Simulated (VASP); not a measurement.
# La2Nb3 (P6/mmm) in VASP: single point with PBE

Aim: the single point of La2Nb3 with PBE.

Program: VASP 6.6.1. These are calculated values, not measurements. Logs are shortened: lines on timing, memory, paths and dates and some standing lists are left out, and cuts for length are marked.

**1. The cell of the first run**

It takes space group P6/mmm (No. 191, hexagonal). Conventional cell: a = 5.159 Å, b = 5.159 Å, c = 5.652 Å, α = 90.00°, β = 90.00°, γ = 120.00°. Within 3.7 Å of La (site symmetry -6m2) lie 5 Nb at 2.83 to 2.98 Å and 3 La at 2.98 Å. Nb (site symmetry -6m2) has 2 La at 2.83 Å and 3 Nb at 2.98 Å within 3.7 Å. Within 3.9 Å of Nb (site symmetry 6/mmm) lie 6 La at 2.98 Å.

The cell was generated, and may not be a known phase.

**2. Single point, PBE**

INCAR reads:

```
PREC = Accurate ; ENCUT = 500
EDIFF = 1E-6 ; ISMEAR = 0
SIGMA = 0.2 ; LREAL = False
LASPH = True ; NELM = 200
ALGO = Normal ; ISIF = 2
LWAVE = False ; LCHARG = False
GGA = PE ; NBANDS = 38
GGA_COMPAT = False ; LMAXMIX = 6
```

KPOINTS reads:

```
Automatic mesh
0
Gamma
  4 4 3
```

POSCAR reads:

```
La2Nb3
1.0
    5.1586509065      0.0000000000      0.0000000000
   -2.5793254533      4.4675227343      0.0000000000
    0.0000000000      0.0000000000      5.6521970058
La Nb
2 3
Direct
    0.3333333333      0.6666666667      0.0000000000
    0.6666666667      0.3333333333      0.0000000000
    0.3333333333      0.6666666667      0.5000000000
    0.6666666667      0.3333333333      0.5000000000
    0.0000000000      0.0000000000      0.0000000000
```

Potentials or basis: VASP PAW PBE potentials, release 64 (La, Nb_sv).

Launch:

```console
$ cat potpaw_PBE.64/La/POTCAR potpaw_PBE.64/Nb_sv/POTCAR > POTCAR
$ mpirun -np 1 vasp_std > vasp.out
```

OUTCAR:

```text
PREC = Accurate
   ENCUT = 500
   EDIFF = 1E-6
   ISMEAR = 0
   LREAL = False
   LASPH = True
   NELM = 200
   ISIF = 2
   GGA = PE

 ion  position               nearest neighbor table
   1  0.333  0.667  0.000-   3 2.83   3 2.83   2 2.98   2 2.98   5 2.98   5 2.98   5 2.98   2 2.98

   2  0.667  0.333  0.000-   4 2.83   4 2.83   1 2.98   1 2.98   5 2.98   5 2.98   5 2.98   1 2.98

   3  0.333  0.667  0.500-   1 2.83   1 2.83   4 2.98   4 2.98   4 2.98
   4  0.667  0.333  0.500-   2 2.83   2 2.83   3 2.98   3 2.98   3 2.98
   5  0.000  0.000  0.000-   1 2.98   2 2.98   2 2.98   1 2.98   2 2.98   1 2.98

  LATTYP: Found a hexagonal cell.
 ALAT       =     5.1586509065
 C/A-ratio  =     1.0956734829

  Lattice vectors:

 A1 = (   5.1586509065,   0.0000000000,   0.0000000000)
 A2 = (  -2.5793254533,   4.4675227343,   0.0000000000)
 A3 = (   0.0000000000,   0.0000000000,   5.6521970058)

Analysis of symmetry for initial positions (statically):
=====================================================================
 Subroutine PRICEL returns:
 Original cell was already a primitive cell.

 Routine SETGRP: Setting up the symmetry group for a
 hexagonal supercell.

 Subroutine GETGRP returns: Found 24 space group operations
 (whereof 24 operations were pure point group operations)
 out of a pool of 24 trial point group operations.

The static configuration has the point symmetry D_6h.

Analysis of symmetry for dynamics (positions and initial velocities):
=====================================================================
 Subroutine PRICEL returns:
 Original cell was already a primitive cell.

 Routine SETGRP: Setting up the symmetry group for a
 hexagonal supercell.

 Subroutine GETGRP returns: Found 24 space group operations
 (whereof 24 operations were pure point group operations)
 out of a pool of 24 trial point group operations.

The dynamic configuration has the point symmetry D_6h.

 Subroutine INISYM returns: Found 24 space group operations
 (whereof 24 operations are pure point group operations),
 and found     1 'primitive' translations

----------------------------------------------------------------------------------------

                                     Primitive cell

  volume of cell :     130.2627

  direct lattice vectors                    reciprocal lattice vectors
     5.158650907  0.000000000  0.000000000     0.193849132  0.111918848  0.000000000
    -2.579325453  4.467522734  0.000000000     0.000000000  0.223837697  0.000000000
     0.000000000  0.000000000  5.652197006     0.000000000  0.000000000  0.176922354

  length of vectors
     5.158650907  5.158650907  5.652197006     0.223837697  0.223837697  0.176922354

  position of ions in fractional coordinates (direct lattice)
     0.333333333  0.666666667  0.000000000
     0.666666667  0.333333333  0.000000000
     0.333333333  0.666666667  0.500000000
     0.666666667  0.333333333  0.500000000
     0.000000000  0.000000000  0.000000000

  ion indices of the primitive-cell ions
   primitive index   ion index
                 1           1
                 2           2
                 3           3
                 4           4
                 5           5

----------------------------------------------------------------------------------------

 KPOINTS: Automatic mesh

Automatic generation of k-mesh.
 Grid dimensions read from file:
 generate k-points for:    4    4    3

 Generating k-lattice:

  Cartesian coordinates                     Fractional coordinates (reciprocal lattice)
     0.048462283  0.027979712  0.000000000     0.250000000  0.000000000  0.000000000
     0.000000000  0.055959424  0.000000000     0.000000000  0.250000000  0.000000000
     0.000000000  0.000000000  0.058974118     0.000000000  0.000000000  0.333333333

  Length of vectors
     0.055959424  0.055959424  0.058974118

  Shift w.r.t. Gamma in fractional coordinates (k-lattice)
     0.000000000  0.000000000  0.000000000

 Subroutine IBZKPT returns following result:
 ===========================================

 Found      8 irreducible k-points:

 Following reciprocal coordinates:
            Coordinates               Weight
  0.000000  0.000000  0.000000      1.000000
  0.250000 -0.000000  0.000000      6.000000
  0.500000 -0.000000  0.000000      3.000000
  0.250000  0.250000  0.000000      6.000000
  0.000000  0.000000  0.333333      2.000000
  0.250000 -0.000000  0.333333     12.000000
  0.500000 -0.000000  0.333333      6.000000
  0.250000  0.250000  0.333333     12.000000
   k-points           NKPTS =      8   k-points in BZ     NKDIM =      8   number of bands    NBANDS=     38
   number of dos      NEDOS =    301   number of ions     NIONS =      5
   total plane-waves  NPLWV =  67200
   dimension x,y,z NGX =    40 NGY =   40 NGZ =   42
   dimension x,y,z NGXF=    80 NGYF=   80 NGZF=   84
   ions per type =               2   3
   NGX,Y,Z   is equivalent  to a cutoff of  12.89, 12.89, 12.35 a.u.
   NGXF,Y,Z  is equivalent  to a cutoff of  25.78, 25.78, 24.71 a.u.
 SYSTEM =  unknown system
   PREC   = accura    normal or accurate (medium, high low for compatibility)
   ISTART =      0    job   : 0-new  1-cont  2-samecut
   ICHARG =      2    charge: 1-file 2-atom 10-const
   ISPIN  =      1    spin polarized calculation?
   LNONCOLLINEAR =      F non collinear calculations
   LSORBIT =      F    spin-orbit coupling
   LASPH  =      T    aspherical Exc in radial PAW
   ENCUT  =  500.0 eV  36.75 Ry    6.06 a.u.   9.41  9.41 10.31*2*pi/ulx,y,z
   NELM   =    200;   NELMIN=  2; NELMDL= -5     # of ELM steps
   EDIFF  = 0.1E-05   stopping-criterion for ELM
   LREAL  =      F    real-space projection
[... 7 lines left out ...]
   TEBEG  =    0.0;   TEEND  =   0.0 temperature during run
   PSTRESS=    0.0 pullay stress
   NELECT =      61.0000    total number of electrons
   NUPDOWN=      -1.0000    fix difference up-down
   EMIN   =  10.00;   EMAX   =-10.00  energy-range for DOS
   EFERMI =   0.00;   METHOD = LEGACY
   ISMEAR =     0;   SIGMA  =   0.20  broadening in eV -4-tet -1-fermi 0-gaus
   EFERMI_NEDOS =   21; number of points for ismear=-14 and -15
   IALGO  =     38    algorithm
   IMIX   =      4    mixing-type and parameters
     AMIX     =   0.40;   BMIX     =  1.00
     AMIX_MAG =   1.60;   BMIX_MAG =  1.00
  volume/ion in A,a.u.               =      26.05       175.81
  Fermi-wavevector in a.u.,A,eV,Ry     =   1.271290  2.402390 21.989448  1.616179
  Thomas-Fermi vector in A             =   2.404231
   LORBIT       =      0    0 simple, 1 ext, 2 COOP (PROOUT), +10 PAW based schemes
   GGA     = PE    functional components
   LHFCALC =     F    Hartree Fock is set to
   AEXX    =    0.0000 exact exchange contribution
   IVDW    =     0    specifies the selected vdW correction
   LEPSILON=     F    determine dielectric tensor
   LRPA    =     F    only Hartree local field effects (RPA)
 non-spin polarized calculation
 Gauss-broadening in eV      SIGMA  =   0.20
  energy-cutoff  :      500.00
  volume of cell :      130.26
 maximum number of plane-waves:      3319
 NGX is ok and might be reduce to    40

 number of electron      60.9999996 magnetization

 Free energy of the ion-electron system (eV)
  ---------------------------------------------------
  ext. energy  EPLUGINS =         0.00000000
  ---------------------------------------------------
  free energy    TOTEN  =       -32.86625495 eV

  energy without entropy =      -32.69342027  energy(sigma->0) =      -32.77983761

 E-fermi :   8.4827     XC(G=0): -10.6562

 val. band max:        8.4802521665   @ k =   0.2500  -0.0000   0.0000
 cond. band min:       8.5114075687   @ k =   0.0000   0.0000   0.3333
 fundamental gap:      0.0311554022
 Fermi energy:         8.4826895673

 k-point     1 :       0.0000    0.0000    0.0000
  band No.  band energies     occupation
      1     -46.2863      2.00000
      2     -46.2735      2.00000
      3     -46.1917      2.00000
      4     -23.5467      2.00000
      5     -22.6030      2.00000
      6     -22.5156      2.00000
[... 30 lines left out ...]
     37      10.5371      0.00000
     38      10.8991      0.00000

 k-point     2 :       0.2500   -0.0000    0.0000
  band No.  band energies     occupation
      1     -46.2755      2.00000
      2     -46.2723      2.00000
      3     -46.2038      2.00000
      4     -23.5094      2.00000
      5     -22.6796      2.00000
      6     -22.5873      2.00000
[... 30 lines left out ...]
     37      10.2065      0.00000
     38      10.2706      0.00000

 k-point     3 :       0.5000   -0.0000    0.0000
  band No.  band energies     occupation
      1     -46.2737      2.00000
      2     -46.2547      2.00000
      3     -46.2233      2.00000
      4     -23.4243      2.00000
      5     -22.8918      2.00000
      6     -22.5618      2.00000
[... 30 lines left out ...]
     37      10.8241      0.00000
     38      10.8665      0.00000

 k-point     4 :       0.2500    0.2500    0.0000
  band No.  band energies     occupation
      1     -46.2737      2.00000
      2     -46.2547      2.00000
      3     -46.2233      2.00000
      4     -23.3834      2.00000
      5     -22.9872      2.00000
      6     -22.5627      2.00000
[... 30 lines left out ...]
     37      10.3158      0.00000
     38      11.1862      0.00000

 k-point     5 :       0.0000    0.0000    0.3333
  band No.  band energies     occupation
      1     -46.2860      2.00000
      2     -46.2738      2.00000
      3     -46.1917      2.00000
      4     -23.7039      2.00000
      5     -22.9110      2.00000
      6     -22.4860      2.00000
[... 30 lines left out ...]
     37      10.2010      0.00000
     38      10.3689      0.00000

 k-point     6 :       0.2500   -0.0000    0.3333
  band No.  band energies     occupation
      1     -46.2747      2.00000
      2     -46.2731      2.00000
      3     -46.2038      2.00000
      4     -23.6603      2.00000
      5     -23.0068      2.00000
      6     -22.4862      2.00000
[... 30 lines left out ...]
     37      10.0353      0.00000
     38      10.5054      0.00000

 k-point     7 :       0.5000   -0.0000    0.3333
  band No.  band energies     occupation
      1     -46.2737      2.00000
      2     -46.2547      2.00000
      3     -46.2233      2.00000
      4     -23.5703      2.00000
      5     -23.1598      2.00000
      6     -22.4848      2.00000
[... 30 lines left out ...]
     37      10.3803      0.00000
     38      10.5441      0.00000

 k-point     8 :       0.2500    0.2500    0.3333
  band No.  band energies     occupation
      1     -46.2737      2.00000
      2     -46.2547      2.00000
      3     -46.2233      2.00000
      4     -23.5385      2.00000
      5     -23.2096      2.00000
      6     -22.4879      2.00000
[... 30 lines left out ...]
     37      10.6140      0.00000
     38      10.7468      0.00000

------------------------ aborting loop because EDIFF is reached ----------------------------------------

  FORCE on cell =-STRESS in cart. coord.  units (eV):
  Direction    XX          YY          ZZ          XY          YZ          ZX
  --------------------------------------------------------------------------------------
  -------------------------------------------------------------------------------------
  Total       -0.2585408     -0.2585408      0.1397848      0.0000000     -0.0000000      0.0000000
  in kB       -3.1799443     -3.1799443      1.7192948      0.0000000     -0.0000000      0.0000000
  external PRESSURE =      -1.5468646 kB  Pullay stress =       0.0000000 kB

 VOLUME and BASIS-vectors are now :
 -----------------------------------------------------------------------------
  energy-cutoff  :      500.00
  volume of cell :      130.26
      direct lattice vectors                 reciprocal lattice vectors
     5.158650907  0.000000000  0.000000000     0.193849132  0.111918848  0.000000000
    -2.579325453  4.467522734  0.000000000     0.000000000  0.223837697  0.000000000
     0.000000000  0.000000000  5.652197006     0.000000000  0.000000000  0.176922354

 POSITION                                       TOTAL-FORCE (eV/Angst)
 -----------------------------------------------------------------------------------
     -0.00000      2.97835      0.00000        -0.000000      0.000000      0.000000
      2.57933      1.48917      0.00000         0.000000     -0.000000      0.000000
     -0.00000      2.97835      2.82610         0.000000      0.000000      0.000000
      2.57933      1.48917      2.82610         0.000000      0.000000     -0.000000
      0.00000      0.00000      0.00000         0.000000      0.000000      0.000000
 -----------------------------------------------------------------------------------
    total drift:                                0.000000     -0.000000     -0.000000

  FREE ENERGIE OF THE ION-ELECTRON SYSTEM (eV)
  ---------------------------------------------------
  free  energy   TOTEN  =       -32.8662549493 eV

  energy  without entropy=      -32.6934202734  energy(sigma->0) =      -32.77983761
```

Run time: 2.6 min. Hardware: 1 thread of Intel Xeon (Emerald Rapids), shared host; peak memory 0.25 GiB.

What came out:

```
Free energy            : -32.8663 eV
Pressure               : -0.2 GPa
Band gap on the k mesh : zero (an odd number of electrons rules out a gap without spin polarisation)
```

Stress tensor (GPa, compression positive):
```
-0.32  0.00  0.00
 0.00 -0.32  0.00
 0.00  0.00  0.17
```

Caveat: the k points lie up to 0.37 Å⁻¹ apart, too coarse for converged energies and pressures of a metal; spin-orbit coupling is left out, which moves the levels of the heavy elements.

The gap in the log of VASP goes by the Fermi energy; the results here count the filled bands.